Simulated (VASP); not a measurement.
Here is a VASP 6.6.1 calculation.

The input INCAR:

```
  ADDGRID = False
  ALGO = Normal
  EDIFF = 1E-6
  EFERMI = MIDGAP
  ENCUT = 720
  GGA = PE
  GGA_COMPAT = False
  ISIF = 0
  ISMEAR = 0
  LASPH = True
  LCHARG = False
  LREAL = False
  LWAVE = False
  NBANDS = 29
  NELM = 120
  NELMDL = -8
  PREC = Accurate
  SIGMA = 0.03
```

KPOINTS

```
k-points
0
Gamma
  1 1 1
```

File POSCAR:

```
HC
1.0
   10.0000000000      0.0000000000      0.0000000000
    0.0000000000     13.0000000000      0.0000000000
    0.0000000000      0.0000000000     11.0000000000
C H
2 2
Direct
    0.5168500000      0.4599153800      0.5213090900
    0.4857500000      0.5433153800      0.4848727300
    0.5445200000      0.3857307700      0.5537181800
    0.4580800000      0.6175000000      0.4561000000
```

Potentials or basis: VASP PAW PBE potentials, release 64 (C, H).

The run is started by

```bash
$ cat potpaw_PBE.64/C/POTCAR potpaw_PBE.64/H/POTCAR > POTCAR
$ mpirun -np 1 vasp_gam > vasp.out
```

What does it give for the gap between the frontier levels?

6.80 eV.

Predict the largest force.

0.861 eV/Å.

Forces in eV/Å, atoms in the order of the input:
```
C    0.225 -0.784  0.276
C   -0.094  0.329 -0.057
H    0.050 -0.172  0.044
H   -0.181  0.627 -0.263
```

Caveat: the cell differs from its parent crystal (last atom moved by 0.04 Å along z).

The PBE single point behind this (4 atoms in its input) took 2.3 min (wall time) on one MPI rank of Intel Xeon 6975P-C (Granite Rapids). The host was shared with other jobs.
